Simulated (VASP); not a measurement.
A run of VASP 6.6.1:

Contents of INCAR:

```
SYSTEM = CuP
PREC     = Accurate       ! precision mode
ENCUT    = 600            ! plane-wave cutoff, eV
EDIFF    = 1E-6           ! SCF threshold, eV
ISMEAR   = -1             ! smearing method
SIGMA    = 0.081          ! smearing width, eV
LREAL    = .FALSE.        ! projectors in reciprocal space
LASPH    = .TRUE.         ! aspherical terms in the spheres
NELM     = 200            ! most SCF steps
ALGO     = Normal         ! electronic algorithm
ISIF     = 2              ! what is computed and relaxed
LWAVE    = .FALSE.        ! write WAVECAR
LCHARG   = .TRUE.         ! write CHGCAR
ISPIN    = 2              ! spin polarisation
MAGMOM   = 1 1 0 0        ! initial moments
LORBIT   = 11             ! projections on sites
LMAXMIX  = 4              ! l up to which the mixer works
LDAU     = .TRUE.         ! DFT+U
LDAUTYPE = 2            
LDAUL    = 2 -1           ! shell
LDAUU    = 4.4 0          ! U, eV
LDAUJ    = 0 0          
LDAUPRINT= 1            
GGA      = PE             ! functional
LELF     = .TRUE.         ! ELF
LVHAR    = .TRUE.       
NBANDS   = 28             ! bands
GGA_COMPAT= .FALSE.
```

File KPOINTS:

```
regular mesh
0
G
  6 6 5
  0 0 0
```

File POSCAR:

```
CuP
1.0
    2.5666100630      2.5666100630      0.0000000000
   -2.5666100630      2.5666100630      0.0000000000
    0.0000000000      0.0000000000      5.1331485672
Cu P
2 2
Direct
    0.0000000000      0.0000000000      0.0000000000
    0.5000000000      0.5000000000      0.5000000000
    0.5000000000      0.0000000000      0.2500000000
    0.0000000000      0.5000000000      0.7500000000
```

Potentials or basis: VASP PAW PBE potentials, release 64 (Cu, P).

The run is started by

```bash
$ cat potpaw_PBE.64/Cu/POTCAR potpaw_PBE.64/P/POTCAR > POTCAR
$ mpirun -np 1 vasp_std > vasp.out
```

Hardware: 1 thread of Intel Xeon 8481C, with other jobs on the host.

How long does it take, and how much memory?

It took 4 min on 1 thread of Intel Xeon 8481C, on a shared host, peak memory 0.27 GiB. Counts: scf iterations 16, k points 30.
